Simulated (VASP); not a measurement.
# Al3Ni2 (P-3m1) in VASP: a series of runs, part 2 of 2

VASP 6.6.1. The steps go on from the part before.

## (3) Single point, r2SCAN (equal strain along all axes, cell held: -3.0 %, then relaxed in part)

POSCAR

```
Al3Ni2
1.0
    3.8865197266      0.0000000000      0.0000000000
   -1.9432598633      3.3658248156      0.0000000000
    0.0000000000      0.0000000000      4.7156812181
Al Ni
3 2
Direct
    0.0000000000      0.0000000000      0.0000000000
    0.3333333333      0.6666666667      0.6467334826
    0.6666666667      0.3333333333      0.3532665174
    0.3333333333      0.6666666667      0.1471770117
    0.6666666667      0.3333333333      0.8528229883
```

INCAR.step1

```
SYSTEM = Al3Ni2
PREC = Accurate
ENCUT = 520
ISMEAR = 0
SIGMA = 0.1
LREAL = .FALSE.
LASPH = .TRUE.
NELM = 100
NBANDS = 22
GGA = PE
ALGO = Normal
EDIFF = 1E-4
LWAVE = .TRUE.
LCHARG = .FALSE.
```

INCAR.step2

```
SYSTEM = Al3Ni2
PREC = Accurate
ENCUT = 520
EDIFF = 1E-7
ISMEAR = 0
SIGMA = 0.1
LREAL = .FALSE.
LASPH = .TRUE.
NELM = 100
ALGO = Normal
ISIF = 2
LWAVE = .FALSE.
LCHARG = .FALSE.
METAGGA = R2SCAN
LMIXTAU = .TRUE.
NBANDS = 22
ISTART = 1
```

KPOINTS

```
Automatic mesh
0
G
  12 12 8
  0 0 0
```

Potentials or basis: VASP PAW PBE potentials, release 64 (Al, Ni).

Run with:

```console
cat potpaw_PBE.64/Al/POTCAR potpaw_PBE.64/Ni/POTCAR > POTCAR
cp INCAR.step1 INCAR
mpirun -np 1 vasp_std > vasp.out
cp INCAR.step2 INCAR
mpirun -np 1 vasp_std > vasp.out
```

It took 6.3 min on 1 thread of Intel Xeon 6975P-C (Granite Rapids), shared host; peak memory 0.29 GiB.

Results (log left out):

```
Free energy            : -47.0913 eV
Pressure               : 15.8 GPa
Largest force          : 0.026 eV/Å
Band gap on the k mesh : zero (an odd number of electrons rules out a gap without spin polarisation)
```

Forces on the atoms (eV/Å):
```
Al   0.000  0.000  0.000
Al   0.000  0.000  0.007
Al   0.000  0.000 -0.007
Ni   0.000  0.000  0.026
Ni   0.000  0.000 -0.026
```

Stress tensor (GPa, compression positive):
```
15.45  0.00  0.00
 0.00 15.45  0.00
 0.00  0.00 16.43
```

Levels at points of the mesh, in eV from the Fermi level:
```
           k point  band 12  band 13  band 14  band 15  band 16  band 17  band 18  band 19
(0.00, 0.00, 0.00)    -1.93    -1.48     1.36     1.36     3.51     3.51     5.50     5.91
(0.50, 0.00, 0.00)    -2.14    -1.80    -1.78    -1.43     1.68     2.51     2.83     5.23
(0.00, 0.00, 0.50)    -2.06     3.02     3.02     3.05     3.05     3.47     4.94     5.00
(0.50, 0.00, 0.50)    -2.03    -2.00    -1.18    -0.43     1.74     2.56     3.91     7.16
```

Caveat: the cell differs from its parent crystal (equal strain along all axes, cell held: -3.0 %, then relaxed in part); the cell stands under pressure; the PAW data sets were made with another functional, which shifts forces and pressure a little. Spin polarisation is off, so any magnetic state and its effect on volume and gap are missing.

## (4) Single point, r2SCAN (equal strain along all axes, cell held: -2.0 %, then relaxed in part)

POSCAR

```
Al3Ni2
1.0
    3.9265869403      0.0000000000      0.0000000000
   -1.9632934702      3.4005240405      0.0000000000
    0.0000000000      0.0000000000      4.7642964884
Al Ni
3 2
Direct
    0.0000000000      0.0000000000      0.0000000000
    0.3333333333      0.6666666667      0.6472580319
    0.6666666667      0.3333333333      0.3527419681
    0.3333333333      0.6666666667      0.1468536655
    0.6666666667      0.3333333333      0.8531463345
```

INCAR.step1

```
SYSTEM = Al3Ni2
  ALGO = Normal
  EDIFF = 1E-4
  ENCUT = 520
  GGA = PE
  ISMEAR = 0
  LASPH = .TRUE.
  LCHARG = .FALSE.
  LREAL = .FALSE.
  LWAVE = .TRUE.
  NBANDS = 22
  NELM = 80
  PREC = Accurate
  SIGMA = 0.1
```

INCAR.step2

```
SYSTEM = Al3Ni2
  ALGO = Normal
  EDIFF = 1E-6
  ENCUT = 520
  ISIF = 2
  ISMEAR = 0
  ISTART = 1
  LASPH = .TRUE.
  LCHARG = .FALSE.
  LMIXTAU = .TRUE.
  LREAL = .FALSE.
  LWAVE = .FALSE.
  METAGGA = R2SCAN
  NBANDS = 22
  NELM = 80
  PREC = Accurate
  SIGMA = 0.1
```

KPOINTS

```
k-points
0
G
  12 12 8
  0 0 0
```

Potentials or basis: VASP PAW PBE potentials, release 64 (Al, Ni).

Run with:

```console
cat potpaw_PBE.64/Al/POTCAR potpaw_PBE.64/Ni/POTCAR > POTCAR
cp INCAR.step1 INCAR
mpirun -np 1 vasp_std > vasp.out
cp INCAR.step2 INCAR
mpirun -np 1 vasp_std > vasp.out
```

OUTCAR:

```text
SYSTEM = Al3Ni2
   EDIFF = 1E-6
   ENCUT = 520
   ISIF = 2
   ISMEAR = 0
   ISTART = 1
   LASPH = .TRUE.
   LREAL = .FALSE.
   METAGGA = R2SCAN
   NELM = 80
   PREC = Accurate

 ion  position               nearest neighbor table
   1  0.000  0.000  0.000-   4 2.37   5 2.37   5 2.37   4 2.37   5 2.37   4 2.37   2 2.82   3 2.82
                             2 2.82   3 2.82   3 2.82   2 2.82
   2  0.333  0.667  0.647-   4 2.38   4 2.38   5 2.47   5 2.47   5 2.47   3 2.67   3 2.67   3 2.67
                             1 2.82   1 2.82   1 2.82
[... 811 lines left out ...]
  --------------------------------------------------------------------------------------
  -------------------------------------------------------------------------------------
  Total        3.7980888      3.7980888      4.0410512     -0.0000000      0.0000000      0.0000000
  in kB       95.6568008     95.6568008    101.7759327     -0.0000000      0.0000000      0.0000000
  external PRESSURE =      97.6965114 kB  Pullay stress =       0.0000000 kB

 VOLUME and BASIS-vectors are now :
 -----------------------------------------------------------------------------
  energy-cutoff  :      520.00
  volume of cell :       63.62
      direct lattice vectors                 reciprocal lattice vectors
     3.926586940  0.000000000  0.000000000     0.254674101  0.147036161  0.000000000
    -1.963293470  3.400524041  0.000000000     0.000000000  0.294072322  0.000000000
     0.000000000  0.000000000  4.764296488     0.000000000  0.000000000  0.209894578

 POSITION                                       TOTAL-FORCE (eV/Angst)
 -----------------------------------------------------------------------------------
      0.00000      0.00000      0.00000        -0.000000      0.000000      0.000000
     -0.00000      2.26702      3.08373         0.000000     -0.000000      0.005918
      1.96329      1.13351      1.68057         0.000000      0.000000     -0.005918
     -0.00000      2.26702      0.69965         0.000000      0.000000      0.024345
      1.96329      1.13351      4.06464        -0.000000     -0.000000     -0.024345
 -----------------------------------------------------------------------------------
    total drift:                               -0.000000      0.000000      0.000000

  FREE ENERGIE OF THE ION-ELECTRON SYSTEM (eV)
  ---------------------------------------------------
  free  energy   TOTEN  =       -47.2439735732 eV

  energy  without entropy=      -47.2384481635  energy(sigma->0) =      -47.24121087
```

Wall time 5.7 min (1 thread of Intel Xeon 6975P-C (Granite Rapids), shared host); peak memory 0.29 GiB.

What came out:

* Free energy: -47.2440 eV
* Pressure: 9.8 GPa
* Largest force: 0.024 eV/Å
* Band gap on the k mesh: zero (an odd number of electrons rules out a gap without spin polarisation)

Forces on the atoms (eV/Å):
```
Al   0.000  0.000  0.000
Al   0.000  0.000  0.006
Al   0.000  0.000 -0.006
Ni   0.000  0.000  0.024
Ni   0.000  0.000 -0.024
```

Caveat: the cell differs from its parent crystal (equal strain along all axes, cell held: -2.0 %, then relaxed in part); the cell stands under pressure; the PAW data sets were made with another functional, which shifts forces and pressure a little.

## (5) Summary

| task | cell | cutoff (eV) | gap on the mesh (eV) | pressure (GPa) | largest force (eV/Å) |
| --- | --- | --- | --- | --- | --- |
| relaxation of shape and atoms at fixed volume | relaxed from a = 4.139, b = 4.139, c = 5.012 Å, angles 90.0, 90.0, 120.0°, 5 atoms, atomic positions A | 660 | none | -11.4 | 0.01 |
| single point | a = 3.887, b = 3.887, c = 4.716 Å, angles 90.0, 90.0, 120.0°, 5 atoms, atomic positions B | 520 | none | 15.8 | 0.03 |
| single point | a = 3.927, b = 3.927, c = 4.764 Å, angles 90.0, 90.0, 120.0°, 5 atoms, atomic positions C | 520 | none | 9.8 | 0.02 |

Alike in all rows: level r2SCAN; potentials or basis VASP PAW PBE potentials, release 64 (Al, Ni); no spin polarisation; k mesh 12 × 12 × 8; smearing gaussian 0.1 eV.

Caveats: the PAW data sets were made with another functional, which shifts forces and pressure a little; the cell stands under pressure (at least some runs).

Absolute energies hang on the potentials; compare differences alone.
